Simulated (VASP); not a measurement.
Crystal: Pb.

```
Pb
1.0
     4.95000    0.00000    0.00000
     0.00000    4.95000    0.00000
     0.00000    0.00000    4.95000
Pb
4
Direct
  0.00000 0.00000 0.00000
  0.00000 0.50000 0.50000
  0.50000 0.00000 0.50000
  0.50000 0.50000 0.00000
```

| Item | Value |
| --- | --- |
| Program | VASP 6.6.1 |
| Task | relaxation of volume and atoms at fixed shape |
| Functional | PBE |
| Potentials or basis | VASP PAW PBE potentials, release 64 (Pb_d) |
| Cutoff | 500 eV |
| k mesh | 4 × 4 × 4 |
| Occupations | fermi-dirac, width 0.05 eV |
| Spin | no spin polarisation |

At the start: pressure 1.6 GPa; volume 30.32 Å³/atom.

How do energy, volume and symmetry change on relaxing?

Over 3 steps the energy falls by 5.5 meV/atom and the volume is 31.50 Å³/atom (+3.9 %); space group Fm-3m (No. 225, to 0.1 Å) before and after.

The path:
| step | energy change (eV) | largest force (eV/Å) | pressure (GPa) | volume (Å³) |
| --- | --- | --- | --- | --- |
| 1 | 0.0000 | 0.0000 | 1.59 | 121.29 |
| 2 | -0.0218 | 0.0000 | -0.19 | 126.66 |
| 3 | -0.0222 | 0.0000 | 0.01 | 125.99 |

Final structure:
```cif
data_structure
_symmetry_space_group_name_H-M 'P 1'
_symmetry_Int_Tables_number 1
_cell_length_a 5.0132
_cell_length_b 5.0132
_cell_length_c 5.0132
_cell_angle_alpha 90.000
_cell_angle_beta 90.000
_cell_angle_gamma 90.000
_cell_volume 125.99
loop_
_atom_site_label
_atom_site_type_symbol
_atom_site_fract_x
_atom_site_fract_y
_atom_site_fract_z
_atom_site_occupancy
Pb1 Pb 0.00000 0.00000 0.00000 1
Pb2 Pb 0.00000 0.50000 0.50000 1
Pb3 Pb 0.50000 0.00000 0.50000 1
Pb4 Pb 0.50000 0.50000 0.00000 1
```

Time and hardware: the PBE cell relaxation behind this (4 atoms in its input) took 94 s of wall time on one MPI rank of Intel Xeon 8481C. Launch command: `mpirun -np 1 vasp_std > vasp.out`. The host was shared, so the time is rough.
